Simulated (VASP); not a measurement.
Here is a VASP 6.6.1 calculation.

INCAR

```
SYSTEM = MgO
ALGO = Normal
EDIFF = 1E-6
ENCUT = 600
GGA = PS
GGA_COMPAT = .False.
ISIF = 2
ISMEAR = 0
LASPH = .True.
LCHARG = .False.
LREAL = .False.
LWAVE = .False.
NBANDS = 11
NELM = 120
PREC = Accurate
SIGMA = 0.02
```

File KPOINTS:

```
k-points
0
Gamma
  9 9 9
  0 0 0
```

POSCAR

```
MgO
1.0
   -0.0145693146      2.1138825464      2.1138825464
    2.1138825464     -0.0145693146      2.1138825464
    2.1138825464      2.1138825464     -0.0145693146
Mg O
1 1
Direct
    0.0000000000      0.0000000000      0.0000000000
    0.5000000000      0.5000000000      0.5000000000
```

Potentials or basis: VASP PAW PBE potentials, release 64 (Mg, O).

The run is started by

```console
$ cat potpaw_PBE.64/Mg/POTCAR potpaw_PBE.64/O/POTCAR > POTCAR
$ mpirun -np 1 vasp_std > vasp.out
```

Q: Predict the band gap on the k mesh.

A: 4.38 eV.

Q: Estimate the pressure.

A: -3.8 GPa.

Stress tensor (GPa, compression positive):
```
-3.76  0.96  0.96
 0.96 -3.76  0.96
 0.96  0.96 -3.76
```

Caveat: the cell differs from its parent crystal (strained cell); the cell stands under tension; the PAW data sets were made with another functional, which shifts forces and pressure a little.

Cost: the PBEsol single point behind this (2 atoms in its input) took 10 s of wall time on one MPI rank of Intel Xeon 8481C. The host was shared, so the time is rough.
